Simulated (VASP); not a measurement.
Write the native input for VASP 6.6.1 that does the following.

* Task: single point
* Functional: PBEsol
* Potentials or basis: VASP PAW PBE potentials, release 64 (Hg, Te)
* Cutoff: 500 eV
* k mesh: 6 × 6 × 6
* Occupations: gaussian, width 0.1 eV
* Spin: no spin polarisation
* Dipole correction: no
* Further INCAR settings: ALGO = Normal; EDIFF = 1e-06; NBANDS = 16

The structure of HgTe lies in POSCAR:

```
HgTe
1.0
    0.0000000000      3.2547841484      3.2547841484
    3.2547841484      0.0000000000      3.2547841484
    3.2547841484      3.2547841484      0.0000000000
Hg Te
1 1
Direct
    0.0000000000      0.0000000000      0.0000000000
    0.2500000000      0.2500000000      0.2500000000
```

The input as run:

INCAR

```
  PREC = Accurate
  ENCUT = 500
  EDIFF = 1E-6
  ISMEAR = 0
  SIGMA = 0.1
  LREAL = F
  LASPH = T
  NELM = 120
  ALGO = Normal
  ISIF = 2
  LWAVE = F
  LCHARG = F
  GGA = PS
  NBANDS = 16
  GGA_COMPAT = F
```

KPOINTS

```
regular mesh
0
Gamma
  6 6 6
```

Potentials or basis: VASP PAW PBE potentials, release 64 (Hg, Te).

Launch:

```bash
$ cat potpaw_PBE.64/Hg/POTCAR potpaw_PBE.64/Te/POTCAR > POTCAR
$ mpirun -np 1 vasp_std > vasp.out
```

It gave:

* Pressure: 0.2 GPa
* Band gap on the k mesh: zero (filled and empty bands touch)

Caveat: semilocal functionals underestimate gaps, and a narrow one can read as zero; the PAW data sets were made with another functional, which shifts forces and pressure a little; spin-orbit coupling is left out, which moves the levels of the heavy elements.

Run time: 19 s on 1 thread of Intel Xeon 8481C (shared host), peak memory 0.2 GiB.
